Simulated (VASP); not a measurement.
# Os3Br (Pm-3m) in VASP: a series of runs, part 2 of 2

VASP 6.6.1. Earlier steps stand in the parts before.

### Step 4. Relaxation of cell and atoms, PBE

This run uses another cell than the first one, of 15.43 Å³/atom.

Input file INCAR:

```
PREC = Accurate
ENCUT = 600
EDIFF = 1E-7
ISMEAR = 0
SIGMA = 0.1
LREAL = False
LASPH = True
NELM = 80
ALGO = Normal
ISIF = 3
LWAVE = False
LCHARG = False
GGA = PE
IBRION = 2
NSW = 100
EDIFFG = -0.01
```

Input file KPOINTS:

```
Automatic mesh
0
Gamma
  12 12 12
```

Input file POSCAR:

```
Os3Br
1.0
    3.9521838559      0.0000000000      0.0000000000
    0.0000000000      3.9521838559      0.0000000000
    0.0000000000      0.0000000000      3.9521838559
Os Br
3 1
Direct
    0.0000000000      0.5000000000      0.5000000000
    0.5000000000      0.0000000000      0.5000000000
    0.5000000000      0.5000000000      0.0000000000
    0.0000000000      0.0000000000      0.0000000000
```

Command:

```sh
$ cat potpaw_PBE.64/Os/POTCAR potpaw_PBE.64/Br/POTCAR > POTCAR
$ mpirun -np 1 vasp_std > vasp.out
```

Wall time 2.2 min (1 thread of Intel Xeon 6975P-C (Granite Rapids), shared host); peak memory 0.26 GiB.

Results (log left out):

```yaml
Free_energy: -28.5718 eV
Relaxed_volume: 15.46 Å³/atom
Relaxed_cell: a = 3.954 Å, b = 3.954 Å, c = 3.954 Å, α = 90.00°, β = 90.00°, γ = 90.00°
Space_group_after_relaxing_to_0.1_Å: Pm-3m (No. 221)
Energy_gained_by_relaxing: 0.0 meV/atom
Ionic_steps: 3
Pressure_after_relaxing: 0.0 GPa
Band_gap_on_the_k_mesh: zero (an odd number of electrons rules out a gap without spin polarisation)
```

The path:
| step | energy change (eV) | largest force (eV/Å) | pressure (GPa) | volume (Å³) |
| --- | --- | --- | --- | --- |
| 1 | 0.0000 | 0.0000 | 0.42 | 61.73 |
| 2 | 0.0007 | 0.0000 | -1.01 | 62.10 |
| 3 | -0.0001 | 0.0000 | 0.02 | 61.84 |

Final structure:
```
Os Br
1.0
     3.95438    0.00000    0.00000
     0.00000    3.95438    0.00000
     0.00000    0.00000    3.95438
Os Br
3 1
Direct
  0.00000 0.50000 0.50000
  0.50000 0.00000 0.50000
  0.50000 0.50000 0.00000
  0.00000 0.00000 0.00000
```

Levels at points of the mesh, in eV from the Fermi level:
```csv
k point,band 12,band 13,band 14,band 15,band 16,band 17,band 18,band 19
"(0.00, 0.00, 0.00)",-1.15,-1.15,-1.15,0.85,0.85,2.18,2.82,2.82
"(0.50, 0.00, 0.00)",-2.24,-1.44,-1.44,-1.28,-0.60,1.02,1.02,1.09
"(0.50, 0.50, 0.00)",-1.35,-1.35,-1.23,-1.17,-0.05,0.05,1.39,1.39
"(0.50, 0.50, 0.50)",-1.35,-1.35,-1.35,-0.34,-0.34,-0.24,2.22,2.22
```

Caveat: spin-orbit coupling is left out, which moves the levels of the heavy elements.

### Step 5. Single point, PBE, collinear spin

Input file INCAR:

```
SYSTEM = Os3Br
ALGO = Normal ; EDIFF = 1E-6
ENCUT = 600 ; GGA = PE
GGA_COMPAT = .False. ; ISIF = 2
ISMEAR = 0 ; ISPIN = 2
LASPH = .True. ; LCHARG = .False.
LMAXMIX = 4 ; LORBIT = 11
LREAL = .False. ; LWAVE = .False.
MAGMOM = 1 1 1 0 ; NBANDS = 28
NELM = 200 ; PREC = Accurate
SIGMA = 0.1
```

Input file KPOINTS:

```
k-points
0
Gamma
  4 4 4
  0 0 0
```

Input file POSCAR:

```
Os3Br
1.0
    4.0819265510      0.0000000000      0.0000000000
    0.0000000000      4.0819265510      0.0000000000
    0.0000000000      0.0000000000      4.0819265510
Os Br
3 1
Direct
    0.0000000000      0.5000000000      0.5000000000
    0.5000000000      0.0000000000      0.5000000000
    0.5000000000      0.5000000000      0.0000000000
    0.0000000000      0.0000000000      0.0000000000
```

Potentials or basis: VASP PAW PBE potentials, release 64 (Os, Br).

Command:

```sh
$ cat potpaw_PBE.64/Os/POTCAR potpaw_PBE.64/Br/POTCAR > POTCAR
$ mpirun -np 1 vasp_std > vasp.out
```

OUTCAR:

```text
SYSTEM = Os3Br
   EDIFF = 1E-6
   ENCUT = 600
   GGA = PE
   ISIF = 2
   ISMEAR = 0
   ISPIN = 2
   LASPH = .True.
   LORBIT = 11
   LREAL = .False.
   NELM = 200
   PREC = Accurate

 ion  position               nearest neighbor table
   1  0.000  0.500  0.500-   2 2.89   3 2.89   4 2.89   3 2.89   4 2.89   2 2.89   4 2.89   4 2.89
                             2 2.89   3 2.89   3 2.89   2 2.89
   2  0.500  0.000  0.500-   1 2.89   3 2.89   4 2.89   3 2.89   4 2.89   1 2.89   3 2.89   3 2.89
                             1 2.89   4 2.89   4 2.89   1 2.89
   3  0.500  0.500  0.000-   1 2.89   2 2.89   4 2.89   1 2.89   2 2.89   2 2.89   4 2.89   2 2.89
                             1 2.89   4 2.89   1 2.89   4 2.89
   4  0.000  0.000  0.000-   1 2.89   2 2.89   3 2.89   1 2.89   2 2.89   1 2.89   3 2.89   1 2.89
                             2 2.89   3 2.89   2 2.89   3 2.89

  LATTYP: Found a simple cubic cell.
 ALAT       =     4.0819265510

  Lattice vectors:

 A1 = (   4.0819265510,   0.0000000000,   0.0000000000)
 A2 = (   0.0000000000,   4.0819265510,   0.0000000000)
[... 797 lines left out ...]
  FORCE on cell =-STRESS in cart. coord.  units (eV):
  Direction    XX          YY          ZZ          XY          YZ          ZX
  --------------------------------------------------------------------------------------
  -------------------------------------------------------------------------------------
  Total       -7.7629553     -7.7629553     -7.7629553     -0.0000000     -0.0000000      0.0000000
  in kB     -182.8698511   -182.8698511   -182.8698511     -0.0000000     -0.0000000      0.0000000
  external PRESSURE =    -182.8698511 kB  Pullay stress =       0.0000000 kB

 VOLUME and BASIS-vectors are now :
 -----------------------------------------------------------------------------
  energy-cutoff  :      600.00
  volume of cell :       68.01
      direct lattice vectors                 reciprocal lattice vectors
     4.081926551  0.000000000  0.000000000     0.244982360  0.000000000  0.000000000
     0.000000000  4.081926551  0.000000000     0.000000000  0.244982360  0.000000000
     0.000000000  0.000000000  4.081926551     0.000000000  0.000000000  0.244982360

 POSITION                                       TOTAL-FORCE (eV/Angst)
 -----------------------------------------------------------------------------------
      0.00000      2.04096      2.04096         0.000000      0.000000      0.000000
      2.04096      0.00000      2.04096         0.000000      0.000000      0.000000
      2.04096      2.04096      0.00000         0.000000      0.000000      0.000000
      0.00000      0.00000      0.00000         0.000000      0.000000      0.000000
 -----------------------------------------------------------------------------------
    total drift:                                0.000000      0.000000      0.000000

  FREE ENERGIE OF THE ION-ELECTRON SYSTEM (eV)
  ---------------------------------------------------
  free  energy   TOTEN  =       -28.1979897154 eV

  energy  without entropy=      -28.1706172118  energy(sigma->0) =      -28.18430346

 total charge

# of ion       s       p       d       tot
------------------------------------------
    1        0.555   0.435   5.908   6.897
    2        0.555   0.435   5.908   6.897
    3        0.555   0.435   5.908   6.897
    4        1.706   2.754   0.187   4.647
--------------------------------------------------
tot          3.370   4.057  17.910  25.338

 magnetization (x)

# of ion       s       p       d       tot
------------------------------------------
    1       -0.000  -0.000  -0.004  -0.004
    2       -0.000  -0.000  -0.004  -0.004
    3       -0.000  -0.000  -0.004  -0.004
    4        0.000   0.000  -0.000   0.000
--------------------------------------------------
tot         -0.000  -0.000  -0.013  -0.013
```

OSZICAR:

```text
N       E                     dE             d eps       ncg     rms          rms(c)
DAV:   1     0.220701225036E+03    0.22070E+03   -0.15052E+04  1120   0.116E+03
DAV:   2    -0.132109846593E+02   -0.23391E+03   -0.20917E+03  1124   0.334E+02
DAV:   3    -0.290588038737E+02   -0.15848E+02   -0.14715E+02  1416   0.727E+01
DAV:   4    -0.293682170722E+02   -0.30941E+00   -0.30464E+00  1224   0.114E+01
DAV:   5    -0.293712331076E+02   -0.30160E-02   -0.30140E-02  1276   0.100E+00    0.327E+01
DAV:   6    -0.284204964095E+02    0.95074E+00   -0.12503E+00  1272   0.632E+00    0.185E+01
DAV:   7    -0.282056745639E+02    0.21482E+00   -0.10070E+00  1328   0.569E+00    0.466E+00
DAV:   8    -0.282039878218E+02    0.16867E-02   -0.49987E-02  1208   0.139E+00    0.254E+00
DAV:   9    -0.281983820162E+02    0.56058E-02   -0.12982E-02  1244   0.655E-01    0.683E-01
DAV:  10    -0.281979298722E+02    0.45214E-03   -0.26388E-03  1244   0.325E-01    0.155E-01
DAV:  11    -0.281979887951E+02   -0.58923E-04   -0.23653E-04  1224   0.947E-02    0.103E-01
DAV:  12    -0.281979897154E+02   -0.92031E-06   -0.44956E-06  1316   0.143E-02
   1 F= -.28197990E+02 E0= -.28184303E+02  d E =-.273725E-01  mag=    -0.0092
```

stdout:

```text
POSCAR found type information on POSCAR OsBr
 POSCAR found :  2 types and       4 ions
 scaLAPACK will be used
 LDA part: xc-table for (Slater+PW92), standard interpolation
 POSCAR, INCAR and KPOINTS ok, starting setup
 FFT: planning ... GRIDC
 FFT: planning ... GRID_SOFT
 FFT: planning ... GRID
 WAVECAR not read
 entering main loop
```

It took 40 s on 1 thread of Intel Xeon 8481C, shared host; peak memory 0.25 GiB.

What came out:

```
Free energy                                           : -28.1980 eV
Pressure                                              : -18.3 GPa
Net moment                                            : -0.02 μB per cell
Valence electrons inside the program's atomic spheres : Os 6.90; Br 4.65
```

Levels at points of the mesh, in eV from the Fermi level:
Spin up:
| k point | band 13 | band 14 | band 15 | band 16 | band 17 | band 18 | band 19 | band 20 |
| --- | --- | --- | --- | --- | --- | --- | --- | --- |
| (0.00, 0.00, 0.00) | -0.97 | -0.97 | 0.68 | 0.68 | 1.83 | 2.36 | 2.36 | 2.36 |
| (0.50, 0.00, 0.00) | -1.29 | -1.29 | -1.12 | -0.52 | 0.81 | 0.81 | 0.88 | 2.35 |
| (0.50, 0.50, 0.00) | -1.18 | -1.12 | -1.01 | -0.06 | 0.04 | 1.09 | 1.09 | 1.37 |
| (0.50, 0.50, 0.50) | -1.16 | -1.16 | -0.26 | -0.26 | -0.18 | 1.86 | 1.86 | 1.86 |
Spin down:
```tsv
k point	band 14	band 15	band 16	band 17	band 18	band 19
(0.00, 0.00, 0.00)	-0.97	0.68	0.68	1.82	2.36	2.36
(0.50, 0.00, 0.00)	-1.29	-1.13	-0.53	0.81	0.81	0.88
(0.50, 0.50, 0.00)	-1.13	-1.01	-0.07	0.04	1.09	1.09
(0.50, 0.50, 0.50)	-1.16	-0.27	-0.27	-0.18	1.86	1.86
```

Caveat: the k points lie up to 0.38 Å⁻¹ apart; spin-orbit coupling is left out, which moves the levels of the heavy elements.

### Step 6. Single point, PBE

This run uses another cell than the first one, of 15.43 Å³/atom.

Input file INCAR:

```
SYSTEM = Os3Br
  PREC = Accurate
  ENCUT = 520
  EDIFF = 1E-7
  ISMEAR = 0
  SIGMA = 0.1
  LREAL = .False.
  LASPH = .True.
  NELM = 60
  ALGO = Normal
  ISIF = 2
  LWAVE = .False.
  LCHARG = .True.
  GGA = PE
  LELF = .True.
  LVHAR = .True.
  NBANDS = 24
```

Input file KPOINTS:

```
Automatic mesh
0
Gamma
  4 4 4
  0 0 0
```

Input file POSCAR:

```
Os3Br
1.0
    3.9521838559      0.0000000000      0.0000000000
    0.0000000000      3.9521838559      0.0000000000
    0.0000000000      0.0000000000      3.9521838559
Os Br
3 1
Direct
    0.0000000000      0.5000000000      0.5000000000
    0.5000000000      0.0000000000      0.5000000000
    0.5000000000      0.5000000000      0.0000000000
    0.0000000000      0.0000000000      0.0000000000
```

Potentials or basis: VASP PAW PBE potentials, release 64 (Os, Br).

Command:

```sh
$ cat potpaw_PBE.64/Os/POTCAR potpaw_PBE.64/Br/POTCAR > POTCAR
$ mpirun -np 1 vasp_std > vasp.out
```

OUTCAR:

```text
SYSTEM = Os3Br
   PREC = Accurate
   ENCUT = 520
   EDIFF = 1E-7
   ISMEAR = 0
   LREAL = .False.
   LASPH = .True.
   NELM = 60
   ISIF = 2
   GGA = PE

 ion  position               nearest neighbor table
   1  0.000  0.500  0.500-   2 2.79   3 2.79   4 2.79   3 2.79   4 2.79   2 2.79   4 2.79   4 2.79
                             2 2.79   3 2.79   3 2.79   2 2.79
   2  0.500  0.000  0.500-   1 2.79   3 2.79   4 2.79   3 2.79   4 2.79   1 2.79   3 2.79   3 2.79
                             1 2.79   4 2.79   4 2.79   1 2.79
   3  0.500  0.500  0.000-   1 2.79   2 2.79   4 2.79   1 2.79   2 2.79   2 2.79   4 2.79   2 2.79
                             1 2.79   4 2.79   1 2.79   4 2.79
   4  0.000  0.000  0.000-   1 2.79   2 2.79   3 2.79   1 2.79   2 2.79   1 2.79   3 2.79   1 2.79
                             2 2.79   3 2.79   2 2.79   3 2.79

  LATTYP: Found a simple cubic cell.
 ALAT       =     3.9521838559

  Lattice vectors:

 A1 = (   3.9521838559,   0.0000000000,   0.0000000000)
 A2 = (   0.0000000000,   3.9521838559,   0.0000000000)
 A3 = (   0.0000000000,   0.0000000000,   3.9521838559)

Analysis of symmetry for initial positions (statically):
=====================================================================
 Subroutine PRICEL returns:
 Original cell was already a primitive cell.

 Routine SETGRP: Setting up the symmetry group for a
 simple cubic supercell.

 Subroutine GETGRP returns: Found 48 space group operations
 (whereof 48 operations were pure point group operations)
 out of a pool of 48 trial point group operations.

The static configuration has the point symmetry O_h .

Analysis of symmetry for dynamics (positions and initial velocities):
=====================================================================
 Subroutine PRICEL returns:
 Original cell was already a primitive cell.

 Routine SETGRP: Setting up the symmetry group for a
 simple cubic supercell.

 Subroutine GETGRP returns: Found 48 space group operations
 (whereof 48 operations were pure point group operations)
 out of a pool of 48 trial point group operations.

The dynamic configuration has the point symmetry O_h .

[... 109 lines left out ...]
  Fermi-wavevector in a.u.,A,eV,Ry     =   1.301243  2.458992 23.037822  1.693232
  Thomas-Fermi vector in A             =   2.432389
   LORBIT       =      0    0 simple, 1 ext, 2 COOP (PROOUT), +10 PAW based schemes
   GGA     = PE    functional components
   LHFCALC =     F    Hartree Fock is set to
   AEXX    =    0.0000 exact exchange contribution
   IVDW    =     0    specifies the selected vdW correction
   LEPSILON=     F    determine dielectric tensor
   LRPA    =     F    only Hartree local field effects (RPA)
 non-spin polarized calculation
 Gauss-broadening in eV      SIGMA  =   0.10
  energy-cutoff  :      520.00
  volume of cell :       61.73
 maximum number of plane-waves:      1674
 NGX is ok and might be reduce to    30

 number of electron      31.0000004 magnetization

 Free energy of the ion-electron system (eV)
  ---------------------------------------------------
  ext. energy  EPLUGINS =         0.00000000
  ---------------------------------------------------
  free energy    TOTEN  =       -28.58456940 eV

  energy without entropy =      -28.56282845  energy(sigma->0) =      -28.57369892

 E-fermi :   8.7093     XC(G=0): -13.1119

 val. band max:        8.6833730327   @ k =   0.5000   0.2500   0.0000
 cond. band min:       8.7185184621   @ k =   0.2500   0.0000   0.0000
 fundamental gap:      0.0351454294
 Fermi energy:         8.7093202685

 k-point     1 :       0.0000    0.0000    0.0000
  band No.  band energies     occupation
      1     -10.2046      2.00000
      2       0.8641      2.00000
      3       2.5143      2.00000
      4       2.5143      2.00000
      5       2.5143      2.00000
      6       3.2346      2.00000
[... 259 lines left out ...]
     23      14.6603      0.00000
     24      16.1093      0.00000

------------------------ aborting loop because EDIFF is reached ----------------------------------------

  FORCE on cell =-STRESS in cart. coord.  units (eV):
  Direction    XX          YY          ZZ          XY          YZ          ZX
  --------------------------------------------------------------------------------------
  -------------------------------------------------------------------------------------
  Total        0.0826303      0.0826303      0.0826303      0.0000000      0.0000000     -0.0000000
  in kB        2.1445602      2.1445602      2.1445602      0.0000000      0.0000000     -0.0000000
  external PRESSURE =       2.1445602 kB  Pullay stress =       0.0000000 kB

 VOLUME and BASIS-vectors are now :
 -----------------------------------------------------------------------------
  energy-cutoff  :      520.00
  volume of cell :       61.73
      direct lattice vectors                 reciprocal lattice vectors
     3.952183856  0.000000000  0.000000000     0.253024666  0.000000000  0.000000000
     0.000000000  3.952183856  0.000000000     0.000000000  0.253024666  0.000000000
     0.000000000  0.000000000  3.952183856     0.000000000  0.000000000  0.253024666

 POSITION                                       TOTAL-FORCE (eV/Angst)
 -----------------------------------------------------------------------------------
      0.00000      1.97609      1.97609         0.000000      0.000000      0.000000
      1.97609      0.00000      1.97609         0.000000      0.000000      0.000000
      1.97609      1.97609      0.00000         0.000000      0.000000      0.000000
      0.00000      0.00000      0.00000         0.000000      0.000000      0.000000
 -----------------------------------------------------------------------------------
    total drift:                                0.000000      0.000000     -0.000000

  FREE ENERGIE OF THE ION-ELECTRON SYSTEM (eV)
  ---------------------------------------------------
  free  energy   TOTEN  =       -28.5845694023 eV

  energy  without entropy=      -28.5628284462  energy(sigma->0) =      -28.57369892
```

OSZICAR:

```text
N       E                     dE             d eps       ncg     rms          rms(c)
DAV:   1     0.212941135637E+03    0.21294E+03   -0.13867E+04   480   0.119E+03
DAV:   2    -0.147317293808E+02   -0.22767E+03   -0.20747E+03   512   0.387E+02
DAV:   3    -0.295510748024E+02   -0.14819E+02   -0.13189E+02   640   0.766E+01
DAV:   4    -0.299026340928E+02   -0.35156E+00   -0.34998E+00   496   0.141E+01
DAV:   5    -0.299104636588E+02   -0.78296E-02   -0.77541E-02   616   0.154E+00    0.388E+01
DAV:   6    -0.288681033485E+02    0.10424E+01   -0.10315E+00   552   0.604E+00    0.228E+01
DAV:   7    -0.286045610245E+02    0.26354E+00   -0.12057E+00   560   0.662E+00    0.427E+00
DAV:   8    -0.285863519957E+02    0.18209E-01   -0.62925E-02   504   0.160E+00    0.122E+00
DAV:   9    -0.285847854674E+02    0.15665E-02   -0.67001E-03   552   0.504E-01    0.493E-01
DAV:  10    -0.285845754284E+02    0.21004E-03   -0.38142E-04   544   0.132E-01    0.750E-02
DAV:  11    -0.285845721763E+02    0.32522E-05   -0.11417E-05   560   0.289E-02    0.235E-02
DAV:  12    -0.285845694992E+02    0.26771E-05   -0.31555E-06   584   0.154E-02    0.140E-02
DAV:  13    -0.285845694023E+02    0.96861E-07   -0.67079E-08   320   0.210E-03
   1 F= -.28584569E+02 E0= -.28573699E+02  d E =-.217410E-01
```

stdout:

```text
POSCAR found type information on POSCAR OsBr
 POSCAR found :  2 types and       4 ions
 scaLAPACK will be used
 LDA part: xc-table for (Slater+PW92), standard interpolation
 POSCAR, INCAR and KPOINTS ok, starting setup
 FFT: planning ... GRIDC
 FFT: planning ... GRID_SOFT
 FFT: planning ... GRID
 WAVECAR not read
 entering main loop
```

It took 16 s on 1 thread of Oxide Virtual Turin-like, shared host; peak memory 0.14 GiB.

What came out:

- Free energy: -28.5846 eV
- Pressure: 0.2 GPa
- Band gap on the k mesh: zero (an odd number of electrons rules out a gap without spin polarisation)

Levels at points of the mesh, in eV from the Fermi level:
```
           k point  band 12  band 13  band 14  band 15  band 16  band 17  band 18  band 19  band 20  band 21
(0.00, 0.00, 0.00)    -1.15    -1.15    -1.15     0.82     0.82     2.18     2.80     2.80     2.80     5.76
(0.50, 0.00, 0.00)    -2.24    -1.45    -1.45    -1.32    -0.61     1.04     1.04     1.06     2.80     2.95
(0.50, 0.50, 0.00)    -1.37    -1.37    -1.22    -1.18    -0.07     0.05     1.40     1.40     1.77     1.80
(0.50, 0.50, 0.50)    -1.38    -1.38    -1.38    -0.34    -0.34    -0.27     2.21     2.21     2.21     5.95
```

Caveat: the k points lie up to 0.40 Å⁻¹ apart, too coarse for converged energies and pressures of a metal; spin-orbit coupling is left out, which moves the levels of the heavy elements.

### Step 7. The runs side by side

| task | spin | cell | k mesh | cutoff (eV) | gap on the mesh (eV) | pressure (GPa) | relaxed volume (Å³/atom) |
| --- | --- | --- | --- | --- | --- | --- | --- |
| relaxation of cell and atoms | off | relaxed from a = 4.082 Å, 4 atoms | 4 × 4 × 4 | 600 | none | 0.0 | 15.45 |
| single point | off | a = 3.953 Å, 4 atoms | 12 × 12 × 12 | 520 | none | 0.3 | - |
| relaxation of cell and atoms | off | relaxed from a = 3.952 Å, 4 atoms | 12 × 12 × 12 | 600 | none | 0.0 | 15.46 |
| single point | collinear | a = 4.082 Å, 4 atoms | 4 × 4 × 4 | 600 | none | -18.3 | - |
| single point | off | a = 3.952 Å, 4 atoms | 4 × 4 × 4 | 520 | none | 0.2 | - |

Alike in all rows: level PBE; potentials or basis VASP PAW PBE potentials, release 64 (Os, Br); smearing gaussian 0.1 eV.

Caveats: some runs use coarse meshes; spin-orbit coupling is left out, which moves the levels of the heavy elements.

Total energies depend on the potentials used, so only differences within one code and one set of settings carry meaning.

The gap in the log of VASP goes by the Fermi energy; the results here count the filled bands.